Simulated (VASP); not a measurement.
Runs of VASP 6.6.1 on InAs. The structure is that of space group F-43m (No. 216), or close to it. The cells are those of the table. 

```tsv
cell	gap on the mesh (eV)	pressure (GPa)
a = 4.324 Å, angles 60.0°, 2 atoms	(a)	-0.2
a = 4.181 Å, angles 60.0°, 2 atoms	0.62	7.1
a = 4.210 Å, angles 60.0°, 2 atoms	0.51	5.3
a = 4.239 Å, angles 60.0°, 2 atoms	0.39	(b)
```

Alike in all rows: task single point; level r2SCAN; potentials or basis VASP PAW PBE potentials, release 64 (In_d, As); no spin polarisation; k mesh 6 × 6 × 6; cutoff (eV) 550; smearing gaussian 0.01 eV.

Task: Estimate the missing entries.

Result: (a) 0.06; (b) 3.7.

Caveats: semilocal functionals underestimate gaps, and a narrow one can read as zero; the PAW data sets were made with another functional, which shifts forces and pressure a little; spin-orbit coupling is left out, which moves the levels of the heavy elements; the cell stands under pressure (at least some runs).

A k mesh can miss the band edges, and the runs leave out spin-orbit coupling on As, In.

Cost: 4 timed runs behind this (r2SCAN single point; inputs of 2 atoms) took 45 s to 2 min of wall time each, on one MPI rank of Intel Xeon (Emerald Rapids) or Intel Xeon 8481C. Launch command: `mpirun -np 1 vasp_std > vasp.out`. The hosts were shared with other jobs, which can slow a run.
